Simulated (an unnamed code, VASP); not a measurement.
**AlH8: VASP beside the unnamed code**

```
CELL_PARAMETERS angstrom
-3.70569 3.70569 1.72874
3.70569 -3.70569 1.72874
3.70569 3.70569 -1.72874
ATOMIC_POSITIONS crystal
Al 0.00000 0.00000 0.00000
H 0.40243 0.40243 0.80487
H 0.59757 0.59757 0.19513
H 0.59757 0.40243 0.00000
H 0.00000 0.54937 0.54937
H 0.45063 0.00000 0.45063
H 0.54937 0.00000 0.54937
H 0.00000 0.45063 0.45063
H 0.40243 0.59757 0.00000
```

Change from the starting cell: species swapped into the TiPt8 type (I4/mmm, No. 139).

Alike in both runs: functional PBE; k mesh 12 × 12 × 12; occupations gaussian, width 0.1 eV; no spin polarisation.

The unnamed code relaxed the structure, and its values are those at the end. VASP's run is a single point on that final structure, the one shown.

|  | VASP | unnamed code |
| --- | --- | --- |
| version | VASP 6.6.1 | unnamed code |
| potentials or method | VASP PAW PBE potentials, release 64 (Al, H) | scalar-relativistic, plane waves, PAW |
| plane-wave cutoff (eV) | 520 | 420 |
| valence electrons in the cell | 11 | 11 |

|  | VASP | unnamed code | unnamed code less VASP |
| --- | --- | --- | --- |
| gap on the k mesh at the Fermi level (eV) | none | none | - |
| pressure (GPa) | -0.2 | 0.0 | +0.19 |
| rms of the force components (eV/Å) | 0.004 | 0.001 | -0.0024 |

A gap of «none» marks a metal or a gap that the smearing closes. The functional is the same, so the differences come from potentials, cutoffs and numerics.

Cost of the runs:

|  | VASP | unnamed code |
| --- | --- | --- |
| wall time | not given | 50 s |
| run on | 1 core | 1 thread |
| processor | Intel Xeon Platinum 8559C (Emerald Rapids) | Arm Neoverse N1 |
| launch command | `mpirun -np 1 vasp_std > vasp.out` | `dft run input.yaml --threads 1 --pin off --max-ram 2560MiB --backend cpu --events-out ev --progress --plain --runs-dir out` |

Each run was timed once on a host shared with other jobs, which can slow it. The unnamed code's time covers its whole relaxation, of 2 steps. The unnamed code was a development build. These times show the scale of the cost.
